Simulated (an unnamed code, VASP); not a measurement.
# Te2Pt in VASP and in the unnamed code

```
Te Pt
1.0
     3.95355    0.00000    0.00000
    -1.97678    3.42388    0.00000
     0.00000    0.00000   26.34000
Te Pt
2 1
Direct
  0.33333 0.66667 0.29098
  0.66667 0.33333 0.39572
  0.00000 0.00000 0.34350
```

Alike in both runs: task single point; functional PBEsol; k mesh 12 × 12 × 1; occupations gaussian, width 0.04 eV; no spin polarisation.

|  | VASP | unnamed code |
| --- | --- | --- |
| version | VASP 6.6.1 | unnamed code |
| potentials or method | VASP PAW PBE potentials, release 64 (Te, Pt), cutoff 400 eV | scalar-relativistic, plane waves, PAW |
| valence electrons in the cell | 22 | 50 |

The unnamed code gave:

```
gap on the k mesh at the Fermi level (eV) : 0.70
least direct gap on the mesh (eV)         : 1.26
rms of the force components (eV/Å)        : 0.038
```

**Question.** Which values does VASP return?

**Answer.** gap on the k mesh at the Fermi level (eV): 0.70; least direct gap on the mesh (eV): 1.25; rms of the force components (eV/Å): 0.038.

VASP's potentials were made for PBE, not for PBEsol, and the unnamed code warns of the same on its side. VASP's potentials hold 22 valence electrons a cell and the unnamed code's 50, so a difference there can come from the potentials and not from the codes. The unnamed code's warnings: xc potential rough in thin density.

Spin-orbit coupling is off throughout.

Time and hardware:

- unnamed code: 11 s of wall time on 2 threads of an Arm Neoverse V2, started by `dft run input.yaml --threads 2 --pin off --max-ram 5120MiB --backend cpu --events-out ev --progress --plain --runs-dir out`.

Each time is that of a single run on a host shared with other jobs, which can slow it. A time includes anything else that the run computed. The unnamed code was a development build. These times show the scale of the cost.
